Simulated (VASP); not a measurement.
# In4Sb3As (Pm) in VASP: notebook, part 2 of 2

VASP 6.6.1. The steps go on from the part before.

## 3. Single point, PBE

This run uses another cell than the first one, of 33.49 Å³/atom.

INCAR reads:

```
PREC = Accurate
ENCUT = 520
EDIFF = 1E-7
ISMEAR = -1
SIGMA = 0.02
LREAL = False
LASPH = True
NELM = 60
ALGO = Normal
ISIF = 2
LWAVE = False
LCHARG = False
GGA = PE
NBANDS = 46
```

KPOINTS reads:

```
regular mesh
0
Gamma
  4 6 4
```

POSCAR reads:

```
In4Sb3As
1.0
    7.4808511532      0.0000000000     -0.0021923393
    0.0000000000      4.5488979280      0.0000000000
   -0.0023326428      0.0000000000      7.8728205011
As Sb In
1 3 4
Direct
   -0.0027149209      0.0000000000      0.3309913516
    0.0023602366      0.5000000000      0.8342644807
    0.4991195289      0.5000000000      0.1731459527
    0.5033910787      0.0000000000      0.6617947607
    0.3540467250      0.0000000000      0.3336014282
    0.3804984799      0.5000000000      0.8347995214
    0.8808069958      0.5000000000      0.1790711615
    0.8824918761      0.0000000000      0.6523313432
```

Potentials or basis: VASP PAW PBE potentials, release 64 (As, Sb, In_d).

On the command line:

```console
$ cat potpaw_PBE.64/As/POTCAR potpaw_PBE.64/Sb/POTCAR potpaw_PBE.64/In_d/POTCAR > POTCAR
$ mpirun -np 1 vasp_std > vasp.out
```

OUTCAR:

```text
PREC = Accurate
   ENCUT = 520
   EDIFF = 1E-7
   ISMEAR = -1
   LREAL = False
   LASPH = True
   NELM = 60
   ISIF = 2
   GGA = PE

 ion  position               nearest neighbor table
   1  0.997  0.000  0.331-   5 2.67   8 2.67   7 2.71   7 2.71
   2  0.002  0.500  0.834-   6 2.83   8 2.83   8 2.83   7 2.86
   3  0.499  0.500  0.173-   6 2.81   5 2.82   5 2.82   7 2.86
   4  0.503  0.000  0.662-   6 2.81   6 2.81   5 2.81   8 2.84
   5  0.354  0.000  0.334-   1 2.67   4 2.81   3 2.82   3 2.82
   6  0.380  0.500  0.835-   4 2.81   4 2.81   3 2.81   2 2.83
   7  0.881  0.500  0.179-   1 2.71   1 2.71   3 2.86   2 2.86
   8  0.882  0.000  0.652-   1 2.67   2 2.83   2 2.83   4 2.84

  LATTYP: Found a simple monoclinic cell.
 ALAT       =     7.4808514744
 B/A-ratio  =     0.6080722152
 C/A-ratio  =     1.0523963580
 COS(beta)  =    -0.0005893507

  Lattice vectors:

 A1 = (   7.4808511532,   0.0000000000,  -0.0021923393)
 A2 = (   0.0000000000,   4.5488979280,   0.0000000000)
 A3 = (  -0.0023326428,   0.0000000000,   7.8728205011)

Analysis of symmetry for initial positions (statically):
[... 191 lines left out ...]
 k-point     1 :       0.0000    0.0000    0.0000
  band No.  band energies     occupation
      1     -10.0210      2.00000
      2      -9.9759      2.00000
      3      -9.9451      2.00000
      4      -9.9028      2.00000
      5      -9.8925      2.00000
      6      -9.8829      2.00000
[... 1165 lines left out ...]
     45       8.9909      0.00000
     46       9.1511      0.00000

 [... further k-points ...]

------------------------ aborting loop because EDIFF is reached ----------------------------------------

  FORCE on cell =-STRESS in cart. coord.  units (eV):
  Direction    XX          YY          ZZ          XY          YZ          ZX
  --------------------------------------------------------------------------------------
  -------------------------------------------------------------------------------------
  Total        2.5258749      2.5438278      2.5293218      0.0000000      0.0000000     -0.0070715
  in kB       15.1054930     15.2128566     15.1261061      0.0000000      0.0000000     -0.0422895
  external PRESSURE =      15.1481519 kB  Pullay stress =       0.0000000 kB

 VOLUME and BASIS-vectors are now :
 -----------------------------------------------------------------------------
  energy-cutoff  :      520.00
  volume of cell :      267.91
      direct lattice vectors                 reciprocal lattice vectors
     7.480851153  0.000000000 -0.002192339     0.133674640  0.000000000  0.000039607
     0.000000000  4.548897928  0.000000000     0.000000000  0.219833466  0.000000000
    -0.002332643  0.000000000  7.872820501     0.000037224  0.000000000  0.127019292

 POSITION                                       TOTAL-FORCE (eV/Angst)
 -----------------------------------------------------------------------------------
      7.45977      0.00000      2.60365        -0.017383      0.000000     -0.021359
      0.01571      2.27445      6.56801        -0.014451      0.000000      0.013987
      3.73344      2.27445      1.36205         0.014765      0.000000      0.009378
      3.76425      0.00000      5.20909         0.010167      0.000000     -0.005903
      2.64779      0.00000      2.62561         0.008003      0.000000     -0.004064
      2.84451      2.27445      6.57139         0.004103      0.000000      0.003910
      6.58877      2.27445      1.40786        -0.004544      0.000000     -0.010044
      6.60027      0.00000      5.13375        -0.000659      0.000000      0.014096
 -----------------------------------------------------------------------------------
    total drift:                               -0.000519      0.000000     -0.000775

  FREE ENERGIE OF THE ION-ELECTRON SYSTEM (eV)
  ---------------------------------------------------
  free  energy   TOTEN  =       -28.3335033891 eV

  energy  without entropy=      -28.3330900884  energy(sigma->0) =      -28.33329674
```

stdout:

```text
POSCAR found type information on POSCAR AsSbIn
 POSCAR found :  3 types and       8 ions
 scaLAPACK will be used
 LDA part: xc-table for (Slater+PW92), standard interpolation
 POSCAR, INCAR and KPOINTS ok, starting setup
 FFT: planning ... GRIDC
 FFT: planning ... GRID_SOFT
 FFT: planning ... GRID
 WAVECAR not read
 entering main loop
```

Run time: 11 min. Hardware: 1 thread of Intel Xeon Platinum 8488C (Sapphire Rapids), shared host; peak memory 0.61 GiB.

Results:

```yaml
Free_energy: -28.3335 eV
Pressure: 1.5 GPa
Largest_force: 0.028 eV/Å
Band_gap_on_the_k_mesh: 0.06 eV
```

Forces in eV/Å, atoms in the order of the input:
```
As  -0.017  0.000 -0.021
Sb  -0.014  0.000  0.014
Sb   0.015  0.000  0.009
Sb   0.010  0.000 -0.006
In   0.008  0.000 -0.004
In   0.004  0.000  0.004
In  -0.005  0.000 -0.010
In  -0.001  0.000  0.014
```

Levels at points of the mesh, in eV from the valence-band top:
| k point | band 32 | band 33 | band 34 | band 35 | band 36 | band 37 | band 38 | band 39 | band 40 | band 41 |
| --- | --- | --- | --- | --- | --- | --- | --- | --- | --- | --- |
| (0.00, 0.00, 0.00) | -1.10 | -0.84 | -0.61 | -0.19 | 0.00 | 0.06 | 0.46 | 1.21 | 1.70 | 2.97 |
| (0.50, 0.00, 0.00) | -1.57 | -0.80 | -0.69 | -0.40 | -0.40 | 0.42 | 1.07 | 1.09 | 1.18 | 2.53 |
| (0.00, 0.50, 0.00) | -2.98 | -1.90 | -1.85 | -1.78 | -1.67 | 2.46 | 2.50 | 2.69 | 2.82 | 3.26 |
| (0.50, 0.50, 0.00) | -2.47 | -1.93 | -1.58 | -1.51 | -1.45 | 1.57 | 1.76 | 1.77 | 1.93 | 3.65 |
| (0.00, 0.00, 0.50) | -1.57 | -1.00 | -0.75 | -0.69 | -0.37 | 0.99 | 1.44 | 1.62 | 1.86 | 3.27 |
| (0.50, 0.00, 0.50) | -1.81 | -1.78 | -1.10 | -1.08 | -1.04 | 1.19 | 1.70 | 1.77 | 1.83 | 3.07 |
| (0.00, 0.50, 0.50) | -2.20 | -1.94 | -1.85 | -1.03 | -0.97 | 1.14 | 1.16 | 1.65 | 1.70 | 3.20 |
| (0.50, 0.50, 0.50) | -1.73 | -1.69 | -1.67 | -1.61 | -1.53 | 0.86 | 1.00 | 1.07 | 1.08 | 2.45 |

Caveat: spin-orbit coupling is left out, which moves the levels of the heavy elements. A k mesh can miss the band edges.
